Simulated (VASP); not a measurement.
InSb (rocksalt type):

```
CELL_PARAMETERS angstrom
0.00000 2.94735 2.94735
2.94735 0.00000 2.94735
2.94735 2.94735 0.00000
ATOMIC_POSITIONS crystal
In 0.00000 0.00000 0.00000
Sb 0.50000 0.50000 0.50000
```

* Program: VASP 6.6.1
* Task: relaxation of cell and atoms
* Functional: PBEsol
* Potentials or basis: VASP PAW PBE potentials, release 64 (In_d, Sb)
* Cutoff: 600 eV
* k mesh: 12 × 12 × 12
* Occupations: fermi-dirac, width 0.1 eV
* Spin: no spin polarisation

At the start: pressure 4.9 GPa; volume 25.60 Å³/atom.

Where does the relaxation end?

Over 3 steps the energy falls by 27.3 meV/atom and the volume is 27.52 Å³/atom (+7.5 %); space group Fm-3m (No. 225, to 0.1 Å) before and after.

Step by step:
```tsv
step	energy change (eV)	largest force (eV/Å)	pressure (GPa)	volume (Å³)
1	0.0000	0.0000	4.93	51.21
2	-0.0403	0.0000	-2.01	57.27
3	-0.0547	0.0000	0.02	55.04
```

Final structure:
```
In Sb
1.0
     0.00000    3.01920    3.01920
     3.01920    0.00000    3.01920
     3.01920    3.01920    0.00000
In Sb
1 1
Direct
  0.00000 0.00000 0.00000
  0.50000 0.50000 0.50000
```

Caveat: the PAW data sets were made with another functional, which shifts forces and pressure a little.

The PBEsol cell relaxation behind this (2 atoms in its input) needed 2.7 min of wall time on one MPI rank of Intel Xeon Platinum 8375C (Ice Lake). Launch command: `mpirun -np 1 vasp_std > vasp.out`. The host was shared with other jobs.
